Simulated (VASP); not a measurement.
# Mg2Ge (Fm-3m) in VASP: elastic constants with r2SCAN

Aim: the elastic constants of Mg2Ge with r2SCAN.

Program: VASP 6.6.1. These are calculated values, not measurements. Logs are shortened: lines on timing, memory, paths and dates and some standing lists are left out, and cuts for length are marked.

### 1 The cell of the first run

The structure is cubic, space group Fm-3m (No. 225). The conventional cell has a = 5.985 Å, b = 5.985 Å, c = 5.985 Å, α = 90.00°, β = 90.00°, γ = 90.00°. Within 3.4 Å of Mg (site symmetry -43m) lie 4 Ge at 2.59 Å and 6 Mg at 2.99 Å. Within 3.4 Å of Ge (site symmetry m-3m) lie 8 Mg at 2.59 Å.

### 2 Elastic constants, r2SCAN

The input, INCAR:

```
SYSTEM = Mg2Ge
ALGO = Normal ; EDIFF = 1E-8
ENCUT = 660 ; GGA_COMPAT = .FALSE.
IBRION = 6 ; ISIF = 3
ISMEAR = 0 ; LASPH = .TRUE.
LCHARG = .FALSE. ; LMIXTAU = .TRUE.
LREAL = .FALSE. ; LWAVE = .FALSE.
METAGGA = R2SCAN ; NELM = 120
NFREE = 2 ; NSW = 1
POTIM = 0.015 ; PREC = Accurate
SIGMA = 0.01
```

The input, KPOINTS:

```
k-points
0
G
  6 6 6
  0 0 0
```

The input, POSCAR:

```
Mg2Ge
1.0
    0.0000000000      2.9924847700      2.9924847700
    2.9924847700      0.0000000000      2.9924847700
    2.9924847700      2.9924847700      0.0000000000
Mg Ge
2 1
Direct
    0.2500000000      0.2500000000      0.2500000000
    0.7500000000      0.7500000000      0.7500000000
    0.0000000000      0.0000000000      0.0000000000
```

Potentials or basis: VASP PAW PBE potentials, release 64 (Mg, Ge_d).

Started as:

```sh
> cat potpaw_PBE.64/Mg/POTCAR potpaw_PBE.64/Ge_d/POTCAR > POTCAR
> mpirun -np 1 vasp_std > vasp.out
```

OUTCAR:

```text
SYSTEM = Mg2Ge
   EDIFF = 1E-8
   ENCUT = 660
   IBRION = 6
   ISIF = 3
   ISMEAR = 0
   LASPH = .TRUE.
   LREAL = .FALSE.
   METAGGA = R2SCAN
   NELM = 120
   NFREE = 2
   NSW = 1
   POTIM = 0.015
   PREC = Accurate

 ion  position               nearest neighbor table
   1  0.250  0.250  0.250-   3 2.59   3 2.59   3 2.59   3 2.59   2 2.99   2 2.99   2 2.99   2 2.99
                             2 2.99   2 2.99
   2  0.750  0.750  0.750-   3 2.59   3 2.59   3 2.59   3 2.59   1 2.99   1 2.99   1 2.99   1 2.99
                             1 2.99   1 2.99
   3  0.000  0.000  0.000-   2 2.59   2 2.59   2 2.59   1 2.59   1 2.59   1 2.59   2 2.59   1 2.59

  LATTYP: Found a face centered cubic cell.
 ALAT       =     5.9849695400

  Lattice vectors:

 A1 = (   0.0000000000,   2.9924847700,   2.9924847700)
 A2 = (   2.9924847700,   0.0000000000,   2.9924847700)
 A3 = (   2.9924847700,   2.9924847700,   0.0000000000)

Analysis of symmetry for initial positions (statically):
=====================================================================
 Subroutine PRICEL returns:
 Original cell was already a primitive cell.

 Routine SETGRP: Setting up the symmetry group for a
 face centered cubic supercell.

 Subroutine GETGRP returns: Found 48 space group operations
 (whereof 48 operations were pure point group operations)
 out of a pool of 48 trial point group operations.

The static configuration has the point symmetry O_h .

Analysis of symmetry for dynamics (positions and initial velocities):
=====================================================================
 Subroutine PRICEL returns:
 Original cell was already a primitive cell.

 Routine SETGRP: Setting up the symmetry group for a
 face centered cubic supercell.

 Subroutine GETGRP returns: Found 48 space group operations
 (whereof 48 operations were pure point group operations)
 out of a pool of 48 trial point group operations.

The dynamic configuration has the point symmetry O_h .

 Subroutine INISYM returns: Found 48 space group operations
 (whereof 48 operations are pure point group operations),
 and found     1 'primitive' translations

----------------------------------------------------------------------------------------

                                     Primitive cell

  volume of cell :      53.5952

  direct lattice vectors                    reciprocal lattice vectors
     0.000000000  2.992484770  2.992484770    -0.167085228  0.167085228  0.167085228
     2.992484770  0.000000000  2.992484770     0.167085228 -0.167085228  0.167085228
     2.992484770  2.992484770  0.000000000     0.167085228  0.167085228 -0.167085228

  length of vectors
     4.232012547  4.232012547  4.232012547     0.289400104  0.289400104  0.289400104

  position of ions in fractional coordinates (direct lattice)
     0.250000000  0.250000000  0.250000000
     0.750000000  0.750000000  0.750000000
     0.000000000  0.000000000  0.000000000

  ion indices of the primitive-cell ions
   primitive index   ion index
                 1           1
                 2           2
                 3           3

----------------------------------------------------------------------------------------

 KPOINTS: k-points

Automatic generation of k-mesh.
 Grid dimensions read from file:
 generate k-points for:    6    6    6

[... 110 lines left out ...]
  -------------------------------------------------------------------------------------
  Total        4.9091600      4.9091600      4.9091600      0.0000000      0.0000000     -0.0000000
  in kB      146.7546695    146.7546695    146.7546695      0.0000000      0.0000000     -0.0000000
  external PRESSURE =     146.7546695 kB  Pullay stress =       0.0000000 kB
[... 92 lines left out ...]
  FREE ENERGIE OF THE ION-ELECTRON SYSTEM (eV)
  ---------------------------------------------------
  free  energy   TOTEN  =       -22.7136554045 eV

  energy  without entropy=      -22.7136554045  energy(sigma->0) =      -22.71365540

[... ionic steps 4 to 14 ...]

--------------------------------------- Ionic step       15  -------------------------------------------

 number of electron      17.9999992 magnetization

------------------------ aborting loop because EDIFF is reached ----------------------------------------
[... 69 lines left out ...]
--------------------------------------- Ionic step       17  -------------------------------------------

 number of electron      17.9999997 magnetization

 Free energy of the ion-electron system (eV)
  ---------------------------------------------------
  ext. energy  EPLUGINS =         0.00000000
  ---------------------------------------------------
  free energy    TOTEN  =       -22.79374974 eV

  energy without entropy =      -22.79374974  energy(sigma->0) =      -22.79374974

 E-fermi :   4.7703     XC(G=0): -10.4267

 val. band max:        4.6632021138   @ k =   0.0000   0.0000   0.0000
 cond. band min:       4.9157832161   @ k =   0.5000   0.5000   0.0000
 fundamental gap:      0.2525811023
 Fermi energy:         4.7702782859

 k-point     1 :       0.0000    0.0000    0.0000
  band No.  band energies     occupation
      1     -19.4650      2.00000
      2     -19.4649      2.00000
      3     -19.4649      2.00000
      4     -19.4341      2.00000
      5     -19.4341      2.00000
      6      -6.4016      2.00000
      7       4.6628      2.00000
      8       4.6628      2.00000
      9       4.6632      2.00000
     10       7.5005      0.00000
     11       8.3190      0.00000
     12       8.3191      0.00000
     13       8.3191      0.00000
[... 354 lines left out ...]
  band No.  band energies     occupation
      1     -19.4646      2.00000
      2     -19.4619      2.00000
      3     -19.4607      2.00000
      4     -19.4346      2.00000
      5     -19.4327      2.00000
      6      -4.2770      2.00000
      7       0.2321      2.00000
      8       0.4258      2.00000
      9       3.0050      2.00000
     10       6.2465      0.00000
     11      10.1932      0.00000
     12      11.0684      0.00000
     13      11.5294      0.00000

 [... further k-points ...]

------------------------ aborting loop because EDIFF is reached ----------------------------------------

  FORCE on cell =-STRESS in cart. coord.  units (eV):
  Direction    XX          YY          ZZ          XY          YZ          ZX
  --------------------------------------------------------------------------------------
  -------------------------------------------------------------------------------------
  Total        4.9075651      4.9119079      4.9119079      0.0000000      0.0000000     -0.0000000
  in kB      146.7069903    146.8368157    146.8368157      0.0000000      0.0000000     -0.0000000
  external PRESSURE =     146.7935406 kB  Pullay stress =       0.0000000 kB
[... 18 lines left out ...]
  FREE ENERGIE OF THE ION-ELECTRON SYSTEM (eV)
  ---------------------------------------------------
  free  energy   TOTEN  =       -22.7937497358 eV

  energy  without entropy=      -22.7937497358  energy(sigma->0) =      -22.79374974

 INTERNAL STRAIN TENSORS FROM STRAINED CELLS
 ============================================

 INTERNAL STRAIN TENSOR FOR ION    1 for displacements in x,y,z  (eV/Angst):
          X           Y           Z          XY          YZ          ZX
  --------------------------------------------------------------------------------
  x     0.00000     0.00000    -0.00000     0.00000    -4.79859     0.00000
  y     0.00000     0.00000    -0.00000    -0.00000     0.00000    -4.79887
  z     0.00000     0.00000    -0.00000    -4.79870    -0.00000     0.00000

 INTERNAL STRAIN TENSORS FROM DISPLACED ATOMS
 ============================================

 INTERNAL STRAIN TENSOR FOR ION    1 for displacements in x,y,z  (eV/Angst):
          X           Y           Z          XY          YZ          ZX
  --------------------------------------------------------------------------------
  x     0.00000    -0.00000    -0.00000     0.00000    -4.79544     0.00000
  y    -0.00000     0.00000    -0.00000     0.00000     0.00000    -4.79544
  z    -0.00000    -0.00000     0.00000    -4.79544     0.00000     0.00000

 INTERNAL STRAIN TENSOR FOR ION    3 for displacements in x,y,z  (eV/Angst):
          X           Y           Z          XY          YZ          ZX
  --------------------------------------------------------------------------------
  x     0.00000     0.00000     0.00000     0.00000     0.00000     0.00000
  y     0.00000     0.00000     0.00000     0.00000     0.00000     0.00000
  z     0.00000     0.00000     0.00000     0.00000     0.00000     0.00000

 Eigenvectors and eigenvalues of the dynamical matrix
 ----------------------------------------------------

   1 f  =    9.865495 THz    61.986731 2PiTHz  329.077478 cm-1    40.800389 meV
             X         Y         Z           dx          dy          dz
      1.496242  1.496242  1.496242     0.376404    0.598598   -0.000000
      4.488727  4.488727  4.488727    -0.376404   -0.598598    0.000000
      0.000000  0.000000  0.000000    -0.000000   -0.000000    0.000000
[... 43 lines left out ...]
   9 f/i=    0.005260 THz     0.033050 2PiTHz    0.175456 cm-1     0.021754 meV
             X         Y         Z           dx          dy          dz
      1.496242  1.496242  1.496242    -0.073962   -0.425695   -0.116300
      4.488727  4.488727  4.488727    -0.073962   -0.425695   -0.116300
      0.000000  0.000000  0.000000    -0.127993   -0.736674   -0.201259

--------------------------------------------------------------------------------------------------------

 ELASTIC MODULI CONTR FROM IONIC RELAXATION (kBar)
 Direction    XX          YY          ZZ          XY          YZ          ZX
 --------------------------------------------------------------------------------
 XX          -0.0000     -0.0000     -0.0000     -0.0000     -0.0000     -0.0000
 YY          -0.0000     -0.0000     -0.0000     -0.0000     -0.0000      0.0000
 ZZ          -0.0000     -0.0000     -0.0000     -0.0000     -0.0000     -0.0000
 XY          -0.0000     -0.0000     -0.0000   -142.0495     -0.0000     -0.0000
 YZ          -0.0000     -0.0000     -0.0000     -0.0000   -142.0495      0.0000
 ZX          -0.0000      0.0000     -0.0000     -0.0000      0.0000   -142.0495
 --------------------------------------------------------------------------------

 TOTAL ELASTIC MODULI (kBar)
 Direction    XX          YY          ZZ          XY          YZ          ZX
 --------------------------------------------------------------------------------
 XX        1821.4382    527.6775    527.6775     -0.0000     -0.0000      0.0000
 YY         527.6775   1821.4382    527.6775     -0.0000     -0.0000     -0.0000
 ZZ         527.6775    527.6775   1821.4382     -0.0000     -0.0000     -0.0000
 XY          -0.0000     -0.0000     -0.0000    727.3186     -0.0000     -0.0000
 YZ          -0.0000     -0.0000     -0.0000     -0.0000    727.3186      0.0000
 ZX           0.0000     -0.0000     -0.0000     -0.0000      0.0000    727.3186
 --------------------------------------------------------------------------------
```

Run time: 1.7 h. Hardware: 1 thread of Oxide Virtual Turin-like, shared host; peak memory 0.29 GiB.

What came out:

- Elastic constants C11, C12, C44: 197, 67, 73 GPa
- Voigt bulk modulus: 111 GPa
- Highest phonon frequency at Γ: 329 cm⁻¹

Phonon frequencies in cm⁻¹ (negative: imaginary):
```
              q point                    frequencies
(0.000, 0.000, 0.000)  0 0 0 296 296 296 329 329 329
```

Elastic tensor in Voigt notation (GPa, in the Cartesian axes of the cell as first typed):
```
197  67  67   0   0   0
 67 197  67   0   0   0
 67  67 197   0   0   0
  0   0   0  73   0   0
  0   0   0   0  73   0
  0   0   0   0   0  73
```

Clamped-ion elastic tensor (GPa):
```
197  67  67   0   0   0
 67 197  67   0   0   0
 67  67 197   0   0   0
  0   0   0  87   0   0
  0   0   0   0  87   0
  0   0   0   0   0  87
```

Pressure term: the cell is under a pressure of 14.7 GPa, the mean of the first three numbers on OUTCAR's first "in kB" line. With IBRION = 6, VASP's tables follow a convention in which the nine constants of the upper-left block (C11, C12, …, C33) lack the cell's pressure, while stability, moduli and sound speeds follow from the slopes of stress against strain, which include it. So 14.7 GPa was added to those nine, and the others, such as C44, are unchanged. That makes C11 197 GPa in place of 182, and the Voigt bulk modulus 111 GPa in place of 96. The table in the OUTCAR excerpt is as VASP printed it.

Caveat: the cell is under stress, which shifts elastic constants; the PAW data sets were made with another functional, which shifts forces and pressure a little.
